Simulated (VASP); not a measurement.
# Gd (P6_3/mmc) in VASP: single point with PBE+U

Aim: the single point of Gd with PBE+U.

Program: VASP 6.6.1. These are calculated values, not measurements. Logs are shortened: lines on timing, memory, paths and dates and some standing lists are left out, and cuts for length are marked.

**1. The cell of the first run**

It takes space group P6_3/mmc (No. 194, hexagonal). The conventional cell has a = 3.636 Å, b = 3.636 Å, c = 5.783 Å, α = 90.00°, β = 90.00°, γ = 120.00°. Gd (site symmetry -6m2) has 12 Gd at 3.57 to 3.64 Å within 4.7 Å.

**2. Single point, PBE+U, collinear spin, ferromagnetic start**

INCAR reads:

```
SYSTEM = Gd
ALGO     = Normal         ! electronic algorithm
EDIFF    = 1E-6           ! SCF threshold, eV
ENCUT    = 600            ! plane-wave cutoff, eV
GGA      = PE             ! functional
GGA_COMPAT= .False.      
ISIF     = 2              ! what is computed and relaxed
ISMEAR   = 0              ! smearing method
ISPIN    = 2              ! spin polarisation
LASPH    = .True.         ! aspherical terms in the spheres
LCHARG   = .False.        ! write CHGCAR
LDAU     = .True.         ! DFT+U
LDAUJ    = 0            
LDAUL    = 3              ! shell
LDAUPRINT= 1            
LDAUTYPE = 2            
LDAUU    = 4              ! U, eV
LMAXMIX  = 6              ! l up to which the mixer works
LORBIT   = 11             ! projections on sites
LREAL    = .False.        ! projectors in reciprocal space
LWAVE    = .False.        ! write WAVECAR
MAGMOM   = 7 7            ! initial moments
NBANDS   = 29             ! bands
NELM     = 200            ! most SCF steps
PREC     = Accurate       ! precision mode
SIGMA    = 0.1            ! smearing width, eV
```

KPOINTS reads:

```
k-points
0
Gamma
  6 6 4
  0 0 0
```

POSCAR reads:

```
Gd
1.0
    3.6360000000      0.0000000000      0.0000000000
   -1.8180000000      3.1488683680      0.0000000000
    0.0000000000      0.0000000000      5.7826000000
Gd
2
Direct
    0.3333333330      0.6666666670      0.2500000000
    0.6666666670      0.3333333330      0.7500000000
```

Potentials or basis: VASP PAW PBE potentials, release 64 (Gd).

Run with:

```console
$ cat potpaw_PBE.64/Gd/POTCAR > POTCAR
$ mpirun -np 1 vasp_std > vasp.out
```

OUTCAR:

```text
SYSTEM = Gd
   EDIFF = 1E-6
   ENCUT = 600
   GGA = PE
   ISIF = 2
   ISMEAR = 0
   ISPIN = 2
   LASPH = .True.
   LORBIT = 11
   LREAL = .False.
   NELM = 200
   PREC = Accurate

 ion  position               nearest neighbor table
   1  0.333  0.667  0.250-
   2  0.667  0.333  0.750-

  LATTYP: Found a hexagonal cell.
 ALAT       =     3.6360000000
 C/A-ratio  =     1.5903740374

  Lattice vectors:

 A1 = (   3.6360000000,   0.0000000000,   0.0000000000)
 A2 = (  -1.8180000000,   3.1488683680,   0.0000000000)
 A3 = (   0.0000000000,   0.0000000000,   5.7826000000)

Analysis of symmetry for initial positions (statically):
=====================================================================
 Subroutine PRICEL returns:
 Original cell was already a primitive cell.

 Routine SETGRP: Setting up the symmetry group for a
 hexagonal supercell.

 Subroutine GETGRP returns: Found 24 space group operations
 (whereof 12 operations were pure point group operations)
 out of a pool of 24 trial point group operations.

The static configuration has the point symmetry D_3d.
 The point group associated with its full space group is D_6h.

Analysis of symmetry for dynamics (positions and initial velocities):
=====================================================================
 Subroutine PRICEL returns:
 Original cell was already a primitive cell.

 Routine SETGRP: Setting up the symmetry group for a
 hexagonal supercell.

 Subroutine GETGRP returns: Found 24 space group operations
 (whereof 12 operations were pure point group operations)
 out of a pool of 24 trial point group operations.

The dynamic configuration has the point symmetry D_3d.
 The point group associated with its full space group is D_6h.

Analysis of structural, dynamic, and magnetic symmetry:
=====================================================================
 Subroutine PRICEL returns:
 Original cell was already a primitive cell.

 Routine SETGRP: Setting up the symmetry group for a
 hexagonal supercell.

 Subroutine GETGRP returns: Found 24 space group operations
 (whereof 12 operations were pure point group operations)
 out of a pool of 24 trial point group operations.

The overall configuration has the point symmetry D_3d.
 The point group associated with its full space group is D_6h.

 Subroutine INISYM returns: Found 24 space group operations
 (whereof 12 operations are pure point group operations),
 and found     1 'primitive' translations

----------------------------------------------------------------------------------------

                                     Primitive cell

  volume of cell :      66.2066

  direct lattice vectors                    reciprocal lattice vectors
     3.636000000  0.000000000  0.000000000     0.275027503  0.158787203  0.000000000
    -1.818000000  3.148868368  0.000000000     0.000000000  0.317574406  0.000000000
[... 168 lines left out ...]

spin component  1

  0.9901  0.0000 -0.0000  0.0000  0.0000  0.0000  0.0000
  0.0000  0.9894 -0.0000  0.0000 -0.0000 -0.0000 -0.0000
 -0.0000 -0.0000  0.9890  0.0000 -0.0000 -0.0000 -0.0000
  0.0000  0.0000  0.0000  0.9901  0.0000 -0.0000  0.0000
  0.0000 -0.0000 -0.0000  0.0000  0.9890  0.0000 -0.0000
  0.0000 -0.0000 -0.0000 -0.0000  0.0000  0.9894 -0.0000
  0.0000 -0.0000 -0.0000  0.0000 -0.0000 -0.0000  0.9889

spin component  2

  0.0011 -0.0000 -0.0000  0.0000 -0.0000  0.0000 -0.0000
 -0.0000  0.0019  0.0000 -0.0000  0.0000  0.0000  0.0000
 -0.0000  0.0000  0.0009 -0.0000 -0.0000 -0.0000 -0.0000
  0.0000 -0.0000 -0.0000  0.0008  0.0000 -0.0000 -0.0000
 -0.0000  0.0000 -0.0000  0.0000  0.0009  0.0000 -0.0000
  0.0000  0.0000 -0.0000 -0.0000  0.0000  0.0019  0.0000
 -0.0000  0.0000 -0.0000 -0.0000 -0.0000  0.0000  0.0007

 occupancies and eigenvectors

  o =  0.0007  v =  0.0000  0.0000  0.0000  0.0000  0.0000  0.0000  0.0000 -0.0000  0.0000 -0.0000 -0.0000 -0.0000 -0.0000 -1.0000      0.0000  0.0000  0.0000  0.0000  0.0000  0.0000  0.0000  0.0000  0.0000  0.0000  0.0000  0.0000  0.0000  0.0000
  o =  0.0008  v =  0.0000  0.0000  0.0000  0.0000  0.0000  0.0000  0.0000  0.0000 -0.0000 -0.0000 -1.0000 -0.0000 -0.0000  0.0000      0.0000  0.0000  0.0000  0.0000  0.0000  0.0000  0.0000  0.0000  0.0000  0.0000  0.0000  0.0000  0.0000  0.0000
  o =  0.0009  v =  0.0000  0.0000  0.0000  0.0000  0.0000  0.0000  0.0000 -0.0000  0.0000 -1.0000  0.0000 -0.0000 -0.0000  0.0000      0.0000  0.0000  0.0000  0.0000  0.0000  0.0000  0.0000  0.0000  0.0000  0.0000  0.0000  0.0000  0.0000  0.0000
  o =  0.0009  v =  0.0000  0.0000  0.0000  0.0000  0.0000  0.0000  0.0000 -0.0000  0.0000  0.0000  0.0000 -1.0000  0.0000  0.0000      0.0000  0.0000  0.0000  0.0000  0.0000  0.0000  0.0000  0.0000  0.0000  0.0000  0.0000  0.0000  0.0000  0.0000
  o =  0.0011  v =  0.0000  0.0000  0.0000  0.0000  0.0000  0.0000  0.0000  1.0000  0.0000 -0.0000  0.0000 -0.0000 -0.0000 -0.0000      0.0000  0.0000  0.0000  0.0000  0.0000  0.0000  0.0000  0.0000  0.0000  0.0000  0.0000  0.0000  0.0000  0.0000
  o =  0.0019  v =  0.0000  0.0000  0.0000  0.0000  0.0000  0.0000  0.0000  0.0000 -1.0000 -0.0000  0.0000 -0.0000 -0.0000 -0.0000      0.0000  0.0000  0.0000  0.0000  0.0000  0.0000  0.0000  0.0000  0.0000  0.0000  0.0000  0.0000  0.0000  0.0000
  o =  0.0019  v =  0.0000  0.0000  0.0000  0.0000  0.0000  0.0000  0.0000 -0.0000  0.0000  0.0000  0.0000 -0.0000 -1.0000  0.0000      0.0000  0.0000  0.0000  0.0000  0.0000  0.0000  0.0000  0.0000  0.0000  0.0000  0.0000  0.0000  0.0000  0.0000
  o =  0.9889  v =  0.0000 -0.0000 -0.0000  0.0000 -0.0000 -0.0000 -1.0000  0.0000  0.0000  0.0000  0.0000  0.0000  0.0000  0.0000      0.0000  0.0000  0.0000  0.0000  0.0000  0.0000  0.0000  0.0000  0.0000  0.0000  0.0000  0.0000  0.0000  0.0000
  o =  0.9890  v = -0.0000 -0.0000 -1.0000  0.0000 -0.0000 -0.0000  0.0000  0.0000  0.0000  0.0000  0.0000  0.0000  0.0000  0.0000      0.0000  0.0000  0.0000  0.0000  0.0000  0.0000  0.0000  0.0000  0.0000  0.0000  0.0000  0.0000  0.0000  0.0000
  o =  0.9890  v = -0.0000  0.0000 -0.0000  0.0000  1.0000 -0.0000 -0.0000  0.0000  0.0000  0.0000  0.0000  0.0000  0.0000  0.0000      0.0000  0.0000  0.0000  0.0000  0.0000  0.0000  0.0000  0.0000  0.0000  0.0000  0.0000  0.0000  0.0000  0.0000
  o =  0.9894  v =  0.0000  0.1131 -0.0000 -0.0000 -0.0000 -0.9936  0.0000  0.0000  0.0000  0.0000  0.0000  0.0000  0.0000  0.0000      0.0000  0.0000  0.0000  0.0000  0.0000  0.0000  0.0000  0.0000  0.0000  0.0000  0.0000  0.0000  0.0000  0.0000
  o =  0.9894  v = -0.0000  0.9936 -0.0000  0.0000 -0.0000  0.1131 -0.0000  0.0000  0.0000  0.0000  0.0000  0.0000  0.0000  0.0000      0.0000  0.0000  0.0000  0.0000  0.0000  0.0000  0.0000  0.0000  0.0000  0.0000  0.0000  0.0000  0.0000  0.0000
  o =  0.9901  v =  1.0000  0.0000 -0.0000  0.0000  0.0000  0.0000  0.0000  0.0000  0.0000  0.0000  0.0000  0.0000  0.0000  0.0000      0.0000  0.0000  0.0000  0.0000  0.0000  0.0000  0.0000  0.0000  0.0000  0.0000  0.0000  0.0000  0.0000  0.0000
  o =  0.9901  v = -0.0000 -0.0000  0.0000  1.0000 -0.0000 -0.0000  0.0000  0.0000  0.0000  0.0000  0.0000  0.0000  0.0000  0.0000      0.0000  0.0000  0.0000  0.0000  0.0000  0.0000  0.0000  0.0000  0.0000  0.0000  0.0000  0.0000  0.0000  0.0000

 number of electron      35.9999994 magnetization      15.5879278

 Free energy of the ion-electron system (eV)
  ---------------------------------------------------
  ext. energy  EPLUGINS =         0.00000000
  ---------------------------------------------------
  free energy    TOTEN  =       -22.99492437 eV

  energy without entropy =      -22.98302436  energy(sigma->0) =      -22.98897436

 E-fermi :   3.0670     XC(G=0):  -9.9737

 val. band max:        3.0467876730   @ k =   0.1667   0.1667   0.0000
 cond. band min:       3.0982362807   @ k =   0.3333  -0.0000   0.2500
 fundamental gap:      0.0514486077
 Fermi energy:         3.0670287698

 spin component 1

 k-point     1 :       0.0000    0.0000    0.0000
  band No.  band energies     occupation
      1     -42.5088      1.00000
      2     -42.4406      1.00000
      3     -20.2089      1.00000
      4     -19.6070      1.00000
      5     -19.6070      1.00000
      6     -19.5020      1.00000
[... 661 lines left out ...]
     28       3.0237      0.73018
     29       5.3662      0.00000
 Fermi energy:         3.0670287698

 spin component 2

 k-point     1 :       0.0000    0.0000    0.0000
  band No.  band energies     occupation
      1     -39.2129      1.00000
      2     -39.1273      1.00000
      3     -17.9228      1.00000
      4     -17.1823      1.00000
      5     -17.1823      1.00000
      6     -17.0584      1.00000
[... 661 lines left out ...]
     28       5.4978      0.00000
     29       6.7179      0.00000

------------------------ aborting loop because EDIFF is reached ----------------------------------------

  FORCE on cell =-STRESS in cart. coord.  units (eV):
  Direction    XX          YY          ZZ          XY          YZ          ZX
  --------------------------------------------------------------------------------------
  -------------------------------------------------------------------------------------
  Total        0.1984346      0.1984346      0.4492932      0.0000000      0.0000000      0.0000000
  in kB        4.8020480      4.8020480     10.8727367      0.0000000      0.0000000      0.0000000
  external PRESSURE =       6.8256109 kB  Pullay stress =       0.0000000 kB

 VOLUME and BASIS-vectors are now :
 -----------------------------------------------------------------------------
  energy-cutoff  :      600.00
  volume of cell :       66.21
      direct lattice vectors                 reciprocal lattice vectors
     3.636000000  0.000000000  0.000000000     0.275027503  0.158787203  0.000000000
    -1.818000000  3.148868368  0.000000000     0.000000000  0.317574406  0.000000000
     0.000000000  0.000000000  5.782600000     0.000000000  0.000000000  0.172932591

 POSITION                                       TOTAL-FORCE (eV/Angst)
 -----------------------------------------------------------------------------------
     -0.00000      2.09925      1.44565        -0.000000      0.000000      0.000000
      1.81800      1.04962      4.33695         0.000000     -0.000000      0.000000
 -----------------------------------------------------------------------------------
    total drift:                               -0.000001      0.000001     -0.000000

  FREE ENERGIE OF THE ION-ELECTRON SYSTEM (eV)
  ---------------------------------------------------
  free  energy   TOTEN  =       -22.9949243671 eV

  energy  without entropy=      -22.9830243572  energy(sigma->0) =      -22.98897436

 total charge

# of ion       s       p       d       f       tot
--------------------------------------------------
    1        2.074   5.571   0.601   6.929  15.175
    2        2.074   5.571   0.601   6.929  15.175
--------------------------------------------------
tot          4.149  11.142   1.201  13.857  30.349

 magnetization (x)

# of ion       s       p       d       f       tot
--------------------------------------------------
    1        0.004  -0.054   0.246   6.912   7.108
    2        0.004  -0.054   0.246   6.912   7.108
--------------------------------------------------
tot          0.008  -0.109   0.493  13.824  14.216
```

It took 4 min on 1 thread of Intel Xeon 8481C, shared host; peak memory 0.28 GiB.

What came out:

```
Free energy                                           : -22.9949 eV
Pressure                                              : 0.7 GPa
Net moment                                            : 15.59 μB per cell
Site moments                                          : Gd +7.11 μB
Valence electrons inside the program's atomic spheres : Gd 15.18
```

Eigenvalues of the final occupation matrices:
```
    site  spin  trace                         eigenvalues
site 1 f     1   6.93  0.99 0.99 0.99 0.99 0.99 0.99 0.99
site 1 f     2   0.01  0.00 0.00 0.00 0.00 0.00 0.00 0.00
site 2 f     1   6.93  0.99 0.99 0.99 0.99 0.99 0.99 0.99
site 2 f     2   0.01  0.00 0.00 0.00 0.00 0.00 0.00 0.00
```

Caveat: spin-orbit coupling is left out, which moves the levels of the heavy elements. The state reached can hang on the start; a lower one may exist.
